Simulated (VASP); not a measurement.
# Al (Fm-3m) in VASP: a series of runs

Runs on Al. Level: r2SCAN. Tasks: relaxation of cell and atoms, single point.

Everything below comes from runs of VASP 6.6.1. Logs are shortened: lines on timing, memory, paths and dates and some standing lists are left out, and cuts for length are marked.

## 1. The cell of the first run

Symmetry: Fm-3m, No. 225, cubic system. Conventional cell: a = 4.050 Å, b = 4.050 Å, c = 4.050 Å, α = 90.00°, β = 90.00°, γ = 90.00°. Al (site symmetry m-3m) has 12 Al at 2.86 Å within 3.8 Å.

## 2. Relaxation of cell and atoms, r2SCAN

POSCAR

```
Al
1.0
    0.0000000000      2.0248050000      2.0248050000
    2.0248050000      0.0000000000      2.0248050000
    2.0248050000      2.0248050000      0.0000000000
Al
1
Direct
    0.0000000000      0.0000000000      0.0000000000
```

INCAR.step1

```
SYSTEM = Al
PREC = Accurate ; ENCUT = 550
ISMEAR = 0 ; SIGMA = 0.1
LREAL = .FALSE. ; LASPH = .TRUE.
NELM = 120 ; GGA = PE
ALGO = Normal ; EDIFF = 1E-5
LWAVE = .TRUE. ; LCHARG = .FALSE.
GGA_COMPAT = .FALSE. ; IBRION = 2
ISIF = 3 ; EDIFFG = -0.005
NELMIN = 4 ; NSW = 100
```

INCAR.step2

```
SYSTEM = Al
PREC = Accurate ; ENCUT = 550
EDIFF = 1E-7 ; ISMEAR = 0
SIGMA = 0.1 ; LREAL = .FALSE.
LASPH = .TRUE. ; NELM = 120
ALGO = Normal ; ISIF = 3
LWAVE = .FALSE. ; LCHARG = .FALSE.
METAGGA = R2SCAN ; LMIXTAU = .TRUE.
IBRION = 2 ; NSW = 80
EDIFFG = -0.03 ; ISTART = 1
GGA_COMPAT = .FALSE. ; NELMIN = 4
```

KPOINTS

```
Automatic mesh
0
G
  9 9 9
  0 0 0
```

Potentials or basis: VASP PAW PBE potentials, release 64 (Al).

Command:

```bash
> cat potpaw_PBE.64/Al/POTCAR > POTCAR
> cp INCAR.step1 INCAR
> mpirun -np 1 vasp_std > vasp.out
> cp INCAR.step2 INCAR
> mpirun -np 1 vasp_std > vasp.out
```

OUTCAR:

```text
SYSTEM = Al
   PREC = Accurate
   ENCUT = 550
   EDIFF = 1E-7
   ISMEAR = 0
   LREAL = .FALSE.
   LASPH = .TRUE.
   NELM = 120
   ISIF = 3
   METAGGA = R2SCAN
   IBRION = 2
   NSW = 80
   EDIFFG = -0.03
   ISTART = 1
   NELMIN = 4

 ion  position               nearest neighbor table
   1  0.000  0.000  0.000-

  LATTYP: Found a face centered cubic cell.
 ALAT       =     4.0496100000

  Lattice vectors:

 A1 = (   0.0000000000,   2.0248050000,   2.0248050000)
 A2 = (   2.0248050000,   0.0000000000,   2.0248050000)
 A3 = (   2.0248050000,   2.0248050000,   0.0000000000)

Analysis of symmetry for initial positions (statically):
=====================================================================
 Subroutine PRICEL returns:
 Original cell was already a primitive cell.

 Routine SETGRP: Setting up the symmetry group for a
 face centered cubic supercell.

 Subroutine GETGRP returns: Found 48 space group operations
 (whereof 48 operations were pure point group operations)
 out of a pool of 48 trial point group operations.

The static configuration has the point symmetry O_h .

Analysis of symmetry for dynamics (positions and initial velocities):
=====================================================================
 Subroutine PRICEL returns:
 Original cell was already a primitive cell.

 Routine SETGRP: Setting up the symmetry group for a
 face centered cubic supercell.

 Subroutine GETGRP returns: Found 48 space group operations
 (whereof 48 operations were pure point group operations)
 out of a pool of 48 trial point group operations.

The dynamic configuration has the point symmetry O_h .

 Subroutine INISYM returns: Found 48 space group operations
 (whereof 48 operations are pure point group operations),
 and found     1 'primitive' translations

----------------------------------------------------------------------------------------

                                     Primitive cell

  volume of cell :      16.6027

  direct lattice vectors                    reciprocal lattice vectors
     0.000000000  2.024805000  2.024805000    -0.246937359  0.246937359  0.246937359
     2.024805000  0.000000000  2.024805000     0.246937359 -0.246937359  0.246937359
     2.024805000  2.024805000  0.000000000     0.246937359  0.246937359 -0.246937359

  length of vectors
     2.863506692  2.863506692  2.863506692     0.427708053  0.427708053  0.427708053

  position of ions in fractional coordinates (direct lattice)
     0.000000000  0.000000000  0.000000000

  ion indices of the primitive-cell ions
   primitive index   ion index
                 1           1

----------------------------------------------------------------------------------------

 KPOINTS: Automatic mesh

Automatic generation of k-mesh.
 Grid dimensions read from file:
 generate k-points for:    9    9    9

 Generating k-lattice:

  Cartesian coordinates                     Fractional coordinates (reciprocal lattice)
    -0.027437484  0.027437484  0.027437484     0.111111111  0.000000000  0.000000000
     0.027437484 -0.027437484  0.027437484     0.000000000  0.111111111  0.000000000
     0.027437484  0.027437484 -0.027437484     0.000000000  0.000000000  0.111111111

  Length of vectors
     0.047523117  0.047523117  0.047523117

  Shift w.r.t. Gamma in fractional coordinates (k-lattice)
     0.000000000  0.000000000  0.000000000

 Subroutine IBZKPT returns following result:
 ===========================================

 Found     35 irreducible k-points:

 Following reciprocal coordinates:
            Coordinates               Weight
  0.000000  0.000000  0.000000      1.000000
  0.111111  0.000000  0.000000      8.000000
  0.222222  0.000000  0.000000      8.000000
  0.333333  0.000000  0.000000      8.000000
  0.444444  0.000000  0.000000      8.000000
  0.111111  0.111111  0.000000      6.000000
[... 16 lines left out ...]
 -0.333333  0.333333  0.000000     12.000000
  0.444444  0.444444  0.000000      6.000000
 [... further k-points ...]
   k-points           NKPTS =     35   k-points in BZ     NKDIM =     35   number of bands    NBANDS=      5
   number of dos      NEDOS =    301   number of ions     NIONS =      1
   total plane-waves  NPLWV =  13824
   dimension x,y,z NGX =    24 NGY =   24 NGZ =   24
   dimension x,y,z NGXF=    48 NGYF=   48 NGZF=   48
   ions per type =               1
   NGX,Y,Z   is equivalent  to a cutoff of  13.93, 13.93, 13.93 a.u.
   NGXF,Y,Z  is equivalent  to a cutoff of  27.87, 27.87, 27.87 a.u.
 SYSTEM =  Al
   PREC   = accura    normal or accurate (medium, high low for compatibility)
   ISTART =      1    job   : 0-new  1-cont  2-samecut
   ICHARG =      0    charge: 1-file 2-atom 10-const
   ISPIN  =      1    spin polarized calculation?
   LNONCOLLINEAR =      F non collinear calculations
   LSORBIT =      F    spin-orbit coupling
   LASPH  =      T    aspherical Exc in radial PAW
   ENCUT  =  550.0 eV  40.42 Ry    6.36 a.u.   5.48  5.48  5.48*2*pi/ulx,y,z
   NELM   =    120;   NELMIN=  4; NELMDL=  0     # of ELM steps
   EDIFF  = 0.1E-06   stopping-criterion for ELM
   LREAL  =      F    real-space projection
   EDIFFG = -.3E-01   stopping-criterion for IOM
   NSW    =     80    number of steps for IOM
   IBRION =      2    ionic relax: 0-MD 1-quasi-New 2-CG
   NFREE  =      1    steps in history (QN), initial steepest desc. (CG)
   ISIF   =      3    stress and relaxation
   ISYM   =      2    0-nonsym 1-usesym 2-fastsym
   POTIM  = 0.5000    time-step for ionic-motion
   TEBEG  =    0.0;   TEEND  =   0.0 temperature during run
   PSTRESS=    0.0 pullay stress
   NELECT =       3.0000    total number of electrons
   NUPDOWN=      -1.0000    fix difference up-down
   EMIN   =  10.00;   EMAX   =-10.00  energy-range for DOS
   EFERMI =   0.00;   METHOD = LEGACY
   ISMEAR =     0;   SIGMA  =   0.10  broadening in eV -4-tet -1-fermi 0-gaus
   EFERMI_NEDOS =   21; number of points for ismear=-14 and -15
   IALGO  =     38    algorithm
   IMIX   =      4    mixing-type and parameters
     AMIX     =   0.40;   BMIX     =  1.00
     AMIX_MAG =   1.60;   BMIX_MAG =  1.00
  volume/ion in A,a.u.               =      16.60       112.04
  Fermi-wavevector in a.u.,A,eV,Ry     =   0.925526  1.748991 11.654733  0.856599
  Thomas-Fermi vector in A             =   2.051390
   LORBIT       =      0    0 simple, 1 ext, 2 COOP (PROOUT), +10 PAW based schemes
   METAGGA = R2SCAN    functional components
   LHFCALC =     F    Hartree Fock is set to
   AEXX    =    0.0000 exact exchange contribution
   IVDW    =     0    specifies the selected vdW correction
   LEPSILON=     F    determine dielectric tensor
   LRPA    =     F    only Hartree local field effects (RPA)
 conjugate gradient relaxation of ions
 non-spin polarized calculation
 Gauss-broadening in eV      SIGMA  =   0.10
  energy-cutoff  :      550.00
  volume of cell :       16.60
 maximum number of plane-waves:       531
 NGX is ok and might be reduce to    24

--------------------------------------- Ionic step        1  -------------------------------------------

 number of electron       3.0000000 magnetization

 Free energy of the ion-electron system (eV)
  ---------------------------------------------------
  ext. energy  EPLUGINS =         0.00000000
  ---------------------------------------------------
  free energy    TOTEN  =        -6.69668659 eV

  energy without entropy =       -6.69167529  energy(sigma->0) =       -6.69418094

------------------------ aborting loop because EDIFF is reached ----------------------------------------

  FORCE on cell =-STRESS in cart. coord.  units (eV):
  Direction    XX          YY          ZZ          XY          YZ          ZX
  --------------------------------------------------------------------------------------
  -------------------------------------------------------------------------------------
  Total       -0.3559274     -0.3559274     -0.3559274     -0.0000000     -0.0000000      0.0000000
  in kB      -34.3472802    -34.3472802    -34.3472802     -0.0000000     -0.0000000      0.0000000
  external PRESSURE =     -34.3472802 kB  Pullay stress =       0.0000000 kB
[... 55 lines left out ...]
  energy  without entropy=       -6.6989603773  energy(sigma->0) =       -6.70174471

--------------------------------------- Ionic step        3  -------------------------------------------

 number of electron       3.0000000 magnetization

 Free energy of the ion-electron system (eV)
  ---------------------------------------------------
  ext. energy  EPLUGINS =         0.00000000
  ---------------------------------------------------
  free energy    TOTEN  =        -6.70477705 eV

  energy without entropy =       -6.69913401  energy(sigma->0) =       -6.70195553

 E-fermi :   8.4109     XC(G=0): -11.0471

 val. band max:        8.4107942090   @ k =  -0.3333   0.4444   0.1111
 cond. band min:       8.7087413975   @ k =  -0.4444   0.4444   0.1111
 fundamental gap:      0.2979471885
 Fermi energy:         8.4108793726

 k-point     1 :       0.0000    0.0000    0.0000
  band No.  band energies     occupation
      1      -3.6906      2.00000
      2      21.9575      0.00000
      3      21.9575      0.00000
      4      21.9575      0.00000
      5      24.1720      0.00000

 k-point     2 :       0.1111    0.0000    0.0000
  band No.  band energies     occupation
      1      -3.3253      2.00000
      2      18.0446      0.00000
      3      21.2243      0.00000
      4      21.2243      0.00000
      5      24.5957      0.00000
[... 169 lines left out ...]
 k-point    24 :       0.4444    0.4444    0.0000
  band No.  band energies     occupation
      1       3.8363      2.00000
      2       8.2905      1.91133
      3      14.0117      0.00000
      4      14.7120      0.00000
      5      14.7120      0.00000

 [... further k-points ...]
[... 5 lines left out ...]
  --------------------------------------------------------------------------------------
  -------------------------------------------------------------------------------------
  Total        0.0024516      0.0024516      0.0024516      0.0000000     -0.0000000      0.0000000
  in kB        0.2472915      0.2472915      0.2472915      0.0000000     -0.0000000      0.0000000
  external PRESSURE =       0.2472915 kB  Pullay stress =       0.0000000 kB
[... 16 lines left out ...]
  FREE ENERGIE OF THE ION-ELECTRON SYSTEM (eV)
  ---------------------------------------------------
  free  energy   TOTEN  =        -6.7047770464 eV

  energy  without entropy=       -6.6991340088  energy(sigma->0) =       -6.70195553

 reached required accuracy - stopping structural energy minimisation
```

It took 30 s on 1 thread of Intel Xeon (Emerald Rapids), shared host; peak memory 0.14 GiB.

Results:

| Item | Value |
| --- | --- |
| Free energy | -6.7048 eV |
| Relaxed volume | 15.88 Å³/atom |
| Relaxed cell | a = 2.822 Å, b = 2.822 Å, c = 2.822 Å, α = 60.00°, β = 60.00°, γ = 60.00° |
| Space group after relaxing (to 0.1 Å) | Fm-3m (No. 225) |
| Energy gained by relaxing | 8.1 meV/atom |
| Ionic steps | 3 |
| Pressure after relaxing | 0.0 GPa |
| Band gap on the k mesh | zero (an odd number of electrons rules out a gap without spin polarisation) |

The path:
| step | energy change (eV) | largest force (eV/Å) | pressure (GPa) | volume (Å³) |
| --- | --- | --- | --- | --- |
| 1 | 0.0000 | 0.0000 | -3.43 | 16.60 |
| 2 | -0.0078 | 0.0000 | 0.70 | 15.76 |
| 3 | -0.0081 | 0.0000 | 0.02 | 15.88 |

Final structure:
```
Al
1.0
     0.00000    1.99513    1.99513
     1.99513    0.00000    1.99513
     1.99513    1.99513    0.00000
Al
1
Cartesian
  0.0000 0.0000 0.0000
```

Levels at points of the mesh, in eV from the Fermi level:
```
           k point  band 1  band 2  band 3  band 4  band 5
(0.00, 0.00, 0.00)  -12.10   13.55   13.55   13.55   15.76
```

Caveat: the PAW data sets were made with another functional, which shifts forces and pressure a little.

## 3. Single point, r2SCAN

This run uses another cell than the first one, of 15.96 Å³/atom.

POSCAR

```
Al
1.0
    0.0000000000      1.9981797304      1.9981797304
    1.9981797304      0.0000000000      1.9981797304
    1.9981797304      1.9981797304      0.0000000000
Al
1
Direct
    0.0000000000      0.0000000000      0.0000000000
```

INCAR.step1

```
PREC = Accurate
ENCUT = 550
ISMEAR = 0
SIGMA = 0.1
LREAL = F
LASPH = T
NELM = 120
NBANDS = 8
GGA = PE
ALGO = Normal
EDIFF = 1E-5
LWAVE = T
LCHARG = F
GGA_COMPAT = F
```

INCAR.step2

```
PREC = Accurate
ENCUT = 550
EDIFF = 1E-6
ISMEAR = 0
SIGMA = 0.1
LREAL = F
LASPH = T
NELM = 120
ALGO = Normal
ISIF = 2
LWAVE = F
LCHARG = F
METAGGA = R2SCAN
LMIXTAU = T
NBANDS = 8
ISTART = 1
GGA_COMPAT = F
```

KPOINTS

```
Automatic mesh
0
Gamma
  9 9 9
```

Potentials or basis: VASP PAW PBE potentials, release 64 (Al).

Command:

```bash
> cat potpaw_PBE.64/Al/POTCAR > POTCAR
> cp INCAR.step1 INCAR
> mpirun -np 1 vasp_std > vasp.out
> cp INCAR.step2 INCAR
> mpirun -np 1 vasp_std > vasp.out
```

It took 12 s on 1 thread of Intel Xeon 8481C, shared host; peak memory 0.13 GiB.

It converged, with:

| Property | Result |
| --- | --- |
| Free energy | -6.7047 eV |
| Pressure | -0.4 GPa |
| Band gap on the k mesh | zero (an odd number of electrons rules out a gap without spin polarisation) |

Levels at points of the mesh, in eV from the Fermi level:
```
           k point  band 1  band 2  band 3  band 4
(0.00, 0.00, 0.00)  -12.07   13.52   13.52   13.52
```

Caveat: the PAW data sets were made with another functional, which shifts forces and pressure a little.

The gap in the log of VASP goes by the Fermi energy; the results here count the filled bands.